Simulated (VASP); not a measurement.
# Fe (Im-3m) in VASP: a series of runs, part 2 of 2

VASP 6.6.1.

**5. Single point, LDA, collinear spin, ferromagnetic start**

File INCAR:

```
PREC = Accurate
ENCUT = 520
EDIFF = 1E-7
ISMEAR = 1
SIGMA = 0.1
LREAL = False
LASPH = True
NELM = 150
ALGO = Normal
ISIF = 2
LWAVE = False
LCHARG = True
ISPIN = 2
MAGMOM = 1.988
LORBIT = 11
LMAXMIX = 4
LELF = True
LVHAR = True
NBANDS = 14
```

File KPOINTS:

```
regular mesh
0
Gamma
  16 16 16
```

File POSCAR:

```
Fe
1.0
   -1.3745984210      1.3745984210      1.3745984210
    1.3745984210     -1.3745984210      1.3745984210
    1.3745984210      1.3745984210     -1.3745984210
Fe
1
Direct
    0.0000000000      0.0000000000      0.0000000000
```

Potentials or basis: VASP PAW LDA potentials, release 64 (Fe).

Launch:

```sh
> cat potpaw_LDA.64/Fe/POTCAR > POTCAR
> mpirun -np 1 vasp_std > vasp.out
```

OUTCAR:

```text
PREC = Accurate
   ENCUT = 520
   EDIFF = 1E-7
   ISMEAR = 1
   LREAL = False
   LASPH = True
   NELM = 150
   ISIF = 2
   ISPIN = 2
   LORBIT = 11

 ion  position               nearest neighbor table
   1  0.000  0.000  0.000-

  LATTYP: Found a body centered cubic cell.
 ALAT       =     2.7491968420

  Lattice vectors:

 A1 = (  -1.3745984210,   1.3745984210,   1.3745984210)
 A2 = (   1.3745984210,  -1.3745984210,   1.3745984210)
[... 1018 lines left out ...]
 [... further k-points ...]
[... 5 lines left out ...]
  --------------------------------------------------------------------------------------
  -------------------------------------------------------------------------------------
  Total       -0.0720779     -0.0720779     -0.0720779      0.0000000      0.0000000      0.0000000
  in kB      -11.1153951    -11.1153951    -11.1153951      0.0000000      0.0000000      0.0000000
  external PRESSURE =     -11.1153951 kB  Pullay stress =       0.0000000 kB

 VOLUME and BASIS-vectors are now :
 -----------------------------------------------------------------------------
  energy-cutoff  :      520.00
  volume of cell :       10.39
      direct lattice vectors                 reciprocal lattice vectors
    -1.374598421  1.374598421  1.374598421     0.000000000  0.363742597  0.363742597
     1.374598421 -1.374598421  1.374598421     0.363742597  0.000000000  0.363742597
     1.374598421  1.374598421 -1.374598421     0.363742597  0.363742597  0.000000000

 POSITION                                       TOTAL-FORCE (eV/Angst)
 -----------------------------------------------------------------------------------
      0.00000      0.00000      0.00000        -0.000000      0.000000     -0.000000
 -----------------------------------------------------------------------------------
    total drift:                                0.000000      0.000000      0.000000

  FREE ENERGIE OF THE ION-ELECTRON SYSTEM (eV)
  ---------------------------------------------------
  free  energy   TOTEN  =        -9.2244028473 eV

  energy  without entropy=       -9.2240830269  energy(sigma->0) =       -9.22429624

 total charge

# of ion       s       p       d       tot
------------------------------------------
    1        0.528   0.617   6.334   7.479

 magnetization (x)

# of ion       s       p       d       tot
------------------------------------------
    1       -0.008  -0.029   1.938   1.901
```

OSZICAR:

```text
N       E                     dE             d eps       ncg     rms          rms(c)
DAV:   1     0.203040134247E+02    0.20304E+02   -0.38527E+03  9086   0.726E+02
DAV:   2    -0.953800622926E+01   -0.29842E+02   -0.27657E+02  8918   0.132E+02
DAV:   3    -0.104353050104E+02   -0.89730E+00   -0.88945E+00  9896   0.235E+01
DAV:   4    -0.104382362100E+02   -0.29312E-02   -0.29310E-02  9506   0.120E+00
DAV:   5    -0.104382506168E+02   -0.14407E-04   -0.14406E-04  9986   0.856E-02    0.127E+01
DAV:   6    -0.930736720148E+01    0.11309E+01   -0.93063E+00 10664   0.387E+01    0.478E+00
DAV:   7    -0.924526959586E+01    0.62098E-01   -0.48739E-01 10118   0.877E+00    0.305E+00
DAV:   8    -0.923385749033E+01    0.11412E-01   -0.43796E-03  9554   0.410E-01    0.136E+00
DAV:   9    -0.922466103182E+01    0.91965E-02   -0.41681E-03 10902   0.348E-01    0.332E-01
DAV:  10    -0.922439589871E+01    0.26513E-03   -0.38445E-04 10182   0.175E-01    0.984E-02
DAV:  11    -0.922439904644E+01   -0.31477E-05   -0.47476E-05  9650   0.763E-02    0.222E-02
DAV:  12    -0.922440211184E+01   -0.30654E-05   -0.16127E-06  9994   0.141E-02    0.911E-03
DAV:  13    -0.922440287233E+01   -0.76049E-06   -0.91225E-07  9826   0.888E-03    0.342E-03
DAV:  14    -0.922440284728E+01    0.25053E-07   -0.43157E-08  5290   0.181E-03
   1 F= -.92244028E+01 E0= -.92242962E+01  d E =-.319820E-03  mag=     1.9344
```

Run time: 33 s. Hardware: 1 thread of Intel Xeon Platinum 8259CL at 2.50GHz (Skylake/Cascade Lake), shared host; peak memory 0.14 GiB.

Results:

| Property | Result |
| --- | --- |
| Free energy | -9.2244 eV |
| Pressure | -1.1 GPa |
| Net moment | 1.93 μB per cell |
| Site moments | Fe +1.90 μB |
| Valence electrons inside the program's atomic spheres | Fe 7.48 |

**6. Single point, LDA**

This run uses another cell than the first one, of 9.84 Å³/atom, 0.947 times its volume.

File INCAR:

```
SYSTEM = Fe
PREC = Accurate
ENCUT = 520
EDIFF = 1E-6
ISMEAR = -1
SIGMA = 0.1
LREAL = .FALSE.
LASPH = .TRUE.
NELM = 80
ALGO = Normal
ISIF = 2
LWAVE = .FALSE.
LCHARG = .FALSE.
GGA = CA
NBANDS = 10
```

File KPOINTS:

```
Automatic mesh
0
G
  15 15 15
  0 0 0
```

File POSCAR:

```
Fe
1.0
   -1.3498227877      1.3498227877      1.3498227877
    1.3498227877     -1.3498227877      1.3498227877
    1.3498227877      1.3498227877     -1.3498227877
Fe
1
Direct
    0.0000000000      0.0000000000      0.0000000000
```

Potentials or basis: VASP PAW LDA potentials, release 64 (Fe).

Launch:

```sh
> cat potpaw_LDA.64/Fe/POTCAR > POTCAR
> mpirun -np 1 vasp_std > vasp.out
```

OUTCAR:

```text
SYSTEM = Fe
   PREC = Accurate
   ENCUT = 520
   EDIFF = 1E-6
   ISMEAR = -1
   LREAL = .FALSE.
   LASPH = .TRUE.
   NELM = 80
   ISIF = 2
   GGA = CA

 ion  position               nearest neighbor table
   1  0.000  0.000  0.000-

  LATTYP: Found a body centered cubic cell.
 ALAT       =     2.6996455754

  Lattice vectors:

 A1 = (  -1.3498227877,   1.3498227877,   1.3498227877)
 A2 = (   1.3498227877,  -1.3498227877,   1.3498227877)
 A3 = (   1.3498227877,   1.3498227877,  -1.3498227877)

Analysis of symmetry for initial positions (statically):
=====================================================================
 Subroutine PRICEL returns:
 Original cell was already a primitive cell.

 Routine SETGRP: Setting up the symmetry group for a
 body centered cubic supercell.

 Subroutine GETGRP returns: Found 48 space group operations
 (whereof 48 operations were pure point group operations)
 out of a pool of 48 trial point group operations.

The static configuration has the point symmetry O_h .

Analysis of symmetry for dynamics (positions and initial velocities):
=====================================================================
[... 157 lines left out ...]

 val. band max:        7.3293262355   @ k =   0.2000   0.0000   0.0000
 cond. band min:       7.3341340558   @ k =   0.2000   0.1333   0.1333
 fundamental gap:      0.0048078204
 Fermi energy:         7.3315568751

 k-point     1 :       0.0000    0.0000    0.0000
  band No.  band energies     occupation
      1      -1.8885      2.00000
      2       5.3740      2.00000
      3       5.3740      2.00000
      4       5.3740      2.00000
      5       7.2695      1.30056
      6       7.2695      1.30056
      7      33.6939      0.00000
      8      33.6939      0.00000
      9      33.6939      0.00000
     10      39.9533      0.00000
[... 287 lines left out ...]
 k-point    24 :       0.4000    0.2000    0.0000
  band No.  band energies     occupation
      1       2.8967      2.00000
      2       4.0452      2.00000
      3       5.2828      2.00000
      4       7.2350      1.44854
      5       7.8296      0.01365
      6      12.2708      0.00000
      7      16.6414      0.00000
      8      21.8172      0.00000
      9      28.7203      0.00000
     10      35.8336      0.00000

 [... further k-points ...]
[... 5 lines left out ...]
  --------------------------------------------------------------------------------------
  -------------------------------------------------------------------------------------
  Total       -0.0161891     -0.0161891     -0.0161891     -0.0000000      0.0000000     -0.0000000
  in kB       -2.6365943     -2.6365943     -2.6365943     -0.0000000      0.0000000     -0.0000000
  external PRESSURE =      -2.6365943 kB  Pullay stress =       0.0000000 kB

 VOLUME and BASIS-vectors are now :
 -----------------------------------------------------------------------------
  energy-cutoff  :      520.00
  volume of cell :        9.84
      direct lattice vectors                 reciprocal lattice vectors
    -1.349822788  1.349822788  1.349822788     0.000000000  0.370418995  0.370418995
     1.349822788 -1.349822788  1.349822788     0.370418995  0.000000000  0.370418995
     1.349822788  1.349822788 -1.349822788     0.370418995  0.370418995  0.000000000

 POSITION                                       TOTAL-FORCE (eV/Angst)
 -----------------------------------------------------------------------------------
      0.00000      0.00000      0.00000        -0.000000      0.000000     -0.000000
 -----------------------------------------------------------------------------------
    total drift:                                0.000000      0.000000      0.000000

  FREE ENERGIE OF THE ION-ELECTRON SYSTEM (eV)
  ---------------------------------------------------
  free  energy   TOTEN  =        -9.0299113416 eV

  energy  without entropy=       -8.9342021214  energy(sigma->0) =       -8.98205673
```

OSZICAR:

```text
N       E                     dE             d eps       ncg     rms          rms(c)
DAV:   1     0.154789753193E+02    0.15479E+02   -0.43861E+03  2552   0.108E+03
DAV:   2    -0.997179258999E+01   -0.25451E+02   -0.24253E+02  2416   0.134E+02
DAV:   3    -0.104909739244E+02   -0.51918E+00   -0.51445E+00  2682   0.240E+01
DAV:   4    -0.104930691447E+02   -0.20952E-02   -0.20948E-02  2582   0.139E+00
DAV:   5    -0.104930849505E+02   -0.15806E-04   -0.15805E-04  2640   0.117E-01    0.131E+01
DAV:   6    -0.913813891382E+01    0.13549E+01   -0.10567E+01  2588   0.545E+01    0.175E+00
DAV:   7    -0.905267760405E+01    0.85461E-01   -0.46141E-01  2644   0.114E+01    0.109E+00
DAV:   8    -0.903379373387E+01    0.18884E-01   -0.11887E-02  3566   0.939E-01    0.376E-01
DAV:   9    -0.902989187443E+01    0.39019E-02   -0.18260E-03  2768   0.400E-01    0.472E-02
DAV:  10    -0.902991053257E+01   -0.18658E-04   -0.16226E-05  3220   0.336E-02    0.225E-02
DAV:  11    -0.902991134163E+01   -0.80906E-06   -0.42352E-07  1398   0.752E-03
   1 F= -.90299113E+01 E0= -.89820567E+01  d E =-.957092E-01
```

stdout:

```text
POSCAR found type information on POSCAR Fe
 POSCAR found :  1 types and       1 ions
 scaLAPACK will be used
 LDA part: xc-table for (Slater(with rela. corr.)+CA(PZ))
 , standard interpolation
 POSCAR, INCAR and KPOINTS ok, starting setup
 FFT: planning ... GRIDC
 FFT: planning ... GRID_SOFT
 FFT: planning ... GRID
 WAVECAR not read
 entering main loop
```

Wall time 7.9 s (1 thread of Intel Xeon Platinum 8488C (Sapphire Rapids), shared host); peak memory 0.12 GiB.

What came out:

```
Free energy            : -9.0299 eV
Pressure               : -0.3 GPa
Band gap on the k mesh : zero (band 4 reaches 8.41 eV, above the bottom of band 5 at 6.33 eV)
```

Caveat: the run has no spin polarisation.

**7. Overview**

| spin | cell | k mesh | smearing | gap on the mesh (eV) | pressure (GPa) | moment (μB) |
| --- | --- | --- | --- | --- | --- | --- |
| collinear, ferromagnetic start | a = 2.381 Å, angles 109.5°, 1 atom | 16 × 16 × 16 | gaussian 1 eV | none | -5.4 | 0.74 |
| collinear, ferromagnetic start | a = 2.381 Å, angles 109.5°, 1 atom | 16 × 16 × 16 | methfessel-paxton 0.01 eV | none | -0.9 | 1.95 |
| collinear, ferromagnetic start | a = 2.381 Å, angles 109.5°, 1 atom | 16 × 16 × 16 | methfessel-paxton 0.03 eV | none | -1.0 | 1.94 |
| collinear, ferromagnetic start | a = 2.381 Å, angles 109.5°, 1 atom | 16 × 16 × 16 | methfessel-paxton 0.1 eV | none | -1.1 | 1.93 |
| off | a = 2.338 Å, angles 109.5°, 1 atom | 15 × 15 × 15 | fermi-dirac 0.1 eV | none | -0.3 | - |

Alike in all rows: task single point; level LDA; potentials or basis VASP PAW LDA potentials, release 64 (Fe); cutoff (eV) 520.

Every run on the cell as given and a fine mesh finds a metal.

Total energies depend on the potentials used, so only differences within one code and one set of settings carry meaning.
